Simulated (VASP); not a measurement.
# Cr (P6_3/mmc) in VASP: a series of runs, part 2 of 2

VASP 6.6.1.

## 4. Single point, r2SCAN, collinear spin, ferromagnetic start

This run uses another cell than the first one, of 17.46 Å³/atom.

POSCAR reads:

```
Cr
1.0
    2.9650574707      0.0000000000      0.0000000000
   -1.4825287353      2.5678150933      0.0000000000
    0.0000000000      0.0000000000      4.5874090290
Cr
2
Direct
    0.3333333333      0.6666666667      0.2500000000
    0.6666666667      0.3333333333      0.7500000000
```

INCAR.step1 reads:

```
PREC     = Accurate       # precision mode
ENCUT    = 520            # plane-wave cutoff, eV
ISMEAR   = 0              # smearing method
SIGMA    = 0.1            # smearing width, eV
LREAL    = F              # projectors in reciprocal space
LASPH    = T              # aspherical terms in the spheres
NELM     = 150            # most SCF steps
ISPIN    = 2              # spin polarisation
MAGMOM   = 3 3            # initial moments
LMAXMIX  = 4              # l up to which the mixer works
NBANDS   = 23             # bands
GGA      = PE             # functional
ALGO     = Normal         # electronic algorithm
EDIFF    = 1E-4           # SCF threshold, eV
LWAVE    = T              # write WAVECAR
LCHARG   = F              # write CHGCAR
```

INCAR.step2 reads:

```
PREC     = Accurate       # precision mode
ENCUT    = 520            # plane-wave cutoff, eV
EDIFF    = 1E-6           # SCF threshold, eV
ISMEAR   = 0              # smearing method
SIGMA    = 0.1            # smearing width, eV
LREAL    = F              # projectors in reciprocal space
LASPH    = T              # aspherical terms in the spheres
NELM     = 150            # most SCF steps
ALGO     = Normal         # electronic algorithm
ISIF     = 2              # what is computed and relaxed
LWAVE    = F              # write WAVECAR
LCHARG   = F              # write CHGCAR
ISPIN    = 2              # spin polarisation
MAGMOM   = 3 3            # initial moments
LORBIT   = 11             # projections on sites
LMAXMIX  = 4              # l up to which the mixer works
METAGGA  = R2SCAN         # meta-GGA
LMIXTAU  = T            
NBANDS   = 23             # bands
ISTART   = 1
```

KPOINTS reads:

```
Automatic mesh
0
Gamma
  6 6 4
```

Potentials or basis: VASP PAW PBE potentials, release 64 (Cr_pv).

Command:

```sh
> cat potpaw_PBE.64/Cr_pv/POTCAR > POTCAR
> cp INCAR.step1 INCAR
> mpirun -np 1 vasp_std > vasp.out
> cp INCAR.step2 INCAR
> mpirun -np 1 vasp_std > vasp.out
```

OUTCAR:

```text
PREC = Accurate
   ENCUT = 520
   EDIFF = 1E-6
   ISMEAR = 0
   LREAL = F
   LASPH = T
   NELM = 150
   ISIF = 2
   ISPIN = 2
   LORBIT = 11
   METAGGA = R2SCAN
   ISTART = 1

 ion  position               nearest neighbor table
   1  0.333  0.667  0.250-   2 2.86   2 2.86   2 2.86   2 2.86   2 2.86   2 2.86
   2  0.667  0.333  0.750-   1 2.86   1 2.86   1 2.86   1 2.86   1 2.86   1 2.86

  LATTYP: Found a hexagonal cell.
 ALAT       =     2.9650574707
 C/A-ratio  =     1.5471568677

  Lattice vectors:

 A1 = (   2.9650574707,   0.0000000000,   0.0000000000)
 A2 = (  -1.4825287353,   2.5678150933,   0.0000000000)
 A3 = (   0.0000000000,   0.0000000000,   4.5874090290)

Analysis of symmetry for initial positions (statically):
=====================================================================
 Subroutine PRICEL returns:
 Original cell was already a primitive cell.

 Routine SETGRP: Setting up the symmetry group for a
 hexagonal supercell.

 Subroutine GETGRP returns: Found 24 space group operations
 (whereof 12 operations were pure point group operations)
 out of a pool of 24 trial point group operations.

The static configuration has the point symmetry D_3d.
 The point group associated with its full space group is D_6h.

Analysis of symmetry for dynamics (positions and initial velocities):
=====================================================================
 Subroutine PRICEL returns:
 Original cell was already a primitive cell.

 Routine SETGRP: Setting up the symmetry group for a
 hexagonal supercell.

 Subroutine GETGRP returns: Found 24 space group operations
 (whereof 12 operations were pure point group operations)
 out of a pool of 24 trial point group operations.

The dynamic configuration has the point symmetry D_3d.
 The point group associated with its full space group is D_6h.

[... 146 lines left out ...]
   NGX = 11   NGY = 11   NGZ = 17

 number of electron      23.9999979 magnetization       7.5970699

 Free energy of the ion-electron system (eV)
  ---------------------------------------------------
  ext. energy  EPLUGINS =         0.00000000
  ---------------------------------------------------
  free energy    TOTEN  =       -27.63067064 eV

  energy without entropy =      -27.60505487  energy(sigma->0) =      -27.61786275

 E-fermi :   6.6581     XC(G=0): -12.1733

 val. band max:        6.6551960971   @ k =   0.1667  -0.0000   0.2500
 cond. band min:       6.6815162208   @ k =   0.3333   0.3333   0.2500
 fundamental gap:      0.0263201237
 Fermi energy:         6.6581480620

 spin component 1

 k-point     1 :       0.0000    0.0000    0.0000
  band No.  band energies     occupation
      1     -39.4198      1.00000
      2     -39.2178      1.00000
      3     -39.2177      1.00000
      4     -39.1708      1.00000
      5     -39.1708      1.00000
      6     -39.1407      1.00000
[... 535 lines left out ...]
     22      12.2192      0.00000
     23      13.1586      0.00000
 Fermi energy:         6.6581480620

 spin component 2

 k-point     1 :       0.0000    0.0000    0.0000
  band No.  band energies     occupation
      1     -34.9877      1.00000
      2     -34.6684      1.00000
      3     -34.6360      1.00000
      4     -34.6358      1.00000
      5     -34.5864      1.00000
      6     -34.5862      1.00000
[... 535 lines left out ...]
     22      14.9139      0.00000
     23      16.6379      0.00000

------------------------ aborting loop because EDIFF is reached ----------------------------------------

  FORCE on cell =-STRESS in cart. coord.  units (eV):
  Direction    XX          YY          ZZ          XY          YZ          ZX
  --------------------------------------------------------------------------------------
  -------------------------------------------------------------------------------------
  Total       -1.1734061     -1.1734061      0.5632317     -0.0000000      0.0000000     -0.0000000
  in kB      -53.8263065    -53.8263065     25.8364798     -0.0000000      0.0000000     -0.0000000
  external PRESSURE =     -27.2720444 kB  Pullay stress =       0.0000000 kB

 VOLUME and BASIS-vectors are now :
 -----------------------------------------------------------------------------
  energy-cutoff  :      520.00
  volume of cell :       34.93
      direct lattice vectors                 reciprocal lattice vectors
     2.965057471  0.000000000  0.000000000     0.337261591  0.194718070  0.000000000
    -1.482528735  2.567815093  0.000000000     0.000000000  0.389436141  0.000000000
     0.000000000  0.000000000  4.587409029     0.000000000  0.000000000  0.217987974

 POSITION                                       TOTAL-FORCE (eV/Angst)
 -----------------------------------------------------------------------------------
     -0.00000      1.71188      1.14685        -0.000000     -0.000000      0.000000
      1.48253      0.85594      3.44056         0.000000      0.000000      0.000000
 -----------------------------------------------------------------------------------
    total drift:                               -0.000000      0.000000     -0.000000

  FREE ENERGIE OF THE ION-ELECTRON SYSTEM (eV)
  ---------------------------------------------------
  free  energy   TOTEN  =       -27.6306706413 eV

  energy  without entropy=      -27.6050548669  energy(sigma->0) =      -27.61786275

 total charge

# of ion       s       p       d       tot
------------------------------------------
    1        0.479   6.192   4.024  10.694
    2        0.479   6.192   4.024  10.694
--------------------------------------------------
tot          0.958  12.383   8.047  21.388

 magnetization (x)

# of ion       s       p       d       tot
------------------------------------------
    1        0.009   0.058   3.410   3.476
    2        0.009   0.058   3.410   3.476
--------------------------------------------------
tot          0.017   0.116   6.819   6.952
```

OSZICAR.step1:

```text
N       E                     dE             d eps       ncg     rms          rms(c)
DAV:   1     0.242143782512E+03    0.24214E+03   -0.13806E+04  1932   0.118E+03
DAV:   2    -0.112379075544E+02   -0.25338E+03   -0.24483E+03  1960   0.361E+02
DAV:   3    -0.188728890717E+02   -0.76350E+01   -0.75459E+01  2303   0.741E+01
DAV:   4    -0.189619529076E+02   -0.89064E-01   -0.88913E-01  2463   0.751E+00
DAV:   5    -0.189630977736E+02   -0.11449E-02   -0.11420E-02  2114   0.825E-01    0.161E+01
DAV:   6    -0.164462733540E+02    0.25168E+01   -0.14128E+01  2051   0.371E+01    0.731E+00
DAV:   7    -0.165045208463E+02   -0.58247E-01   -0.10120E+00  2149   0.946E+00    0.200E+00
DAV:   8    -0.165123857220E+02   -0.78649E-02   -0.36849E-02  2151   0.103E+00    0.870E-01
DAV:   9    -0.165115077302E+02    0.87799E-03   -0.20553E-02  2142   0.995E-01    0.489E-01
DAV:  10    -0.165125646051E+02   -0.10569E-02   -0.36246E-03  2065   0.604E-01    0.191E-01
DAV:  11    -0.165128138833E+02   -0.24928E-03   -0.45659E-04  2108   0.147E-01    0.960E-02
DAV:  12    -0.165128367819E+02   -0.22899E-04   -0.29101E-05  1092   0.470E-02
   1 F= -.16512837E+02 E0= -.16502366E+02  d E =-.209420E-01  mag=     4.3081
```

It took 4.7 min on 1 thread of Intel Xeon 8259CL, shared host; peak memory 0.19 GiB.

Results:

```
Free energy                                           : -27.6307 eV
Pressure                                              : -2.7 GPa
Net moment                                            : 7.60 μB per cell
Site moments                                          : Cr +3.48 μB
Valence electrons inside the program's atomic spheres : Cr 10.69
```

Stress tensor (GPa, compression positive):
```
-5.38  0.00  0.00
 0.00 -5.38  0.00
 0.00  0.00  2.58
```

Levels at points of the mesh, in eV from the Fermi level:
Spin up:
```tsv
k point	band 12	band 13	band 14	band 15	band 16	band 17	band 18	band 19	band 20	band 21
(0.00, 0.00, 0.00)	-1.42	-1.42	-1.17	-1.17	-0.36	-0.01	-0.01	1.72	1.76	5.07
(0.50, 0.00, 0.00)	-1.60	-1.35	-0.13	0.04	0.25	0.99	1.66	1.74	2.27	7.04
(0.00, 0.00, 0.50)	-1.83	-1.83	-1.83	-0.32	-0.32	-0.32	-0.32	1.76	1.76	11.88
(0.50, 0.00, 0.50)	-1.00	-0.76	-0.76	-0.01	-0.01	0.82	0.82	1.72	1.72	5.24
```
Spin down:
```tsv
k point	band 6	band 7	band 8	band 9	band 10	band 11
(0.00, 0.00, 0.00)	-41.24	-6.62	-1.14	0.46	2.45	2.45
(0.50, 0.00, 0.00)	-41.27	-1.40	-1.39	-0.48	0.24	1.93
(0.00, 0.00, 0.50)	-41.27	-4.61	-4.61	1.87	1.87	2.33
(0.50, 0.00, 0.50)	-41.31	-1.44	-1.44	0.62	0.62	1.88
```

Caveat: the k points lie up to 0.41 Å⁻¹ apart; the PAW data sets were made with another functional, which shifts forces and pressure a little.

## 5. Single point, r2SCAN

POSCAR reads:

```
Cr
1.0
    2.4559129895      0.0000000000      0.0000000000
   -1.2279564947      2.1268830384      0.0000000000
    0.0000000000      0.0000000000      4.4731404350
Cr
2
Direct
    0.3333333333      0.6666666667      0.2500000000
    0.6666666667      0.3333333333      0.7500000000
```

INCAR.step1 reads:

```
ALGO = Normal ; EDIFF = 1E-4
ENCUT = 520 ; GGA = PE
ISMEAR = 0 ; LASPH = T
LCHARG = F ; LREAL = F
LWAVE = T ; NBANDS = 19
NELM = 60 ; PREC = Accurate
SIGMA = 0.1
```

INCAR.step2 reads:

```
ALGO = Normal ; EDIFF = 1E-6
ENCUT = 520 ; ISIF = 2
ISMEAR = 0 ; ISTART = 1
LASPH = T ; LCHARG = F
LMIXTAU = T ; LREAL = F
LWAVE = F ; METAGGA = R2SCAN
NBANDS = 19 ; NELM = 60
PREC = Accurate ; SIGMA = 0.1
```

KPOINTS reads:

```
k-points
0
Gamma
  18 18 10
```

Command:

```sh
> cat potpaw_PBE.64/Cr_pv/POTCAR > POTCAR
> cp INCAR.step1 INCAR
> mpirun -np 1 vasp_std > vasp.out
> cp INCAR.step2 INCAR
> mpirun -np 1 vasp_std > vasp.out
```

It took 8.6 min on 1 thread of Intel Xeon 8259CL, shared host; peak memory 0.2 GiB.

Results (log left out):

| Property | Result |
| --- | --- |
| Free energy | -28.6888 eV |
| Pressure | 0.7 GPa |
| Band gap on the k mesh | zero (bands 12 and 13 overlap by 1.51 eV) |

Stress tensor (GPa, compression positive):
```
0.76 0.00 0.00
0.00 0.76 0.00
0.00 0.00 0.67
```

Levels at points of the mesh, in eV from the Fermi level:
```
           k point  band 10  band 11  band 12  band 13  band 14  band 15
(0.00, 0.00, 0.00)    -0.73    -0.40    -0.40    -0.07    -0.07     1.34
(0.50, 0.00, 0.00)    -1.05    -0.76    -0.50     0.05     2.49     3.03
(0.00, 0.00, 0.50)    -1.99    -0.35    -0.35    -0.35    -0.35     2.02
(0.50, 0.00, 0.50)    -2.75     1.14     1.14     1.21     1.21     3.09
```

Caveat: the PAW data sets were made with another functional, which shifts forces and pressure a little; the run has no spin polarisation. Spin polarisation is off, so any magnetic state and its effect on volume and gap are missing.

## 6. Summary

```tsv
task	spin	cell	k mesh	cutoff (eV)	gap on the mesh (eV)	pressure (GPa)
relaxation of cell and atoms	off	relaxed from a = 2.456, b = 2.456, c = 4.473 Å, angles 90.0, 90.0, 120.0°, 2 atoms	18 × 18 × 10	600	none	0.0
single point	collinear, ferromagnetic start	a = 2.965, b = 2.965, c = 4.587 Å, angles 90.0, 90.0, 120.0°, 2 atoms	6 × 6 × 4	520	none	-2.7
single point	off	a = 2.456, b = 2.456, c = 4.473 Å, angles 90.0, 90.0, 120.0°, 2 atoms	18 × 18 × 10	520	none	0.7
```

Alike in all rows: level r2SCAN; potentials or basis VASP PAW PBE potentials, release 64 (Cr_pv); smearing gaussian 0.1 eV.

Caveats: some runs use coarse meshes; the PAW data sets were made with another functional, which shifts forces and pressure a little.

Absolute energies hang on the potentials; compare differences alone.
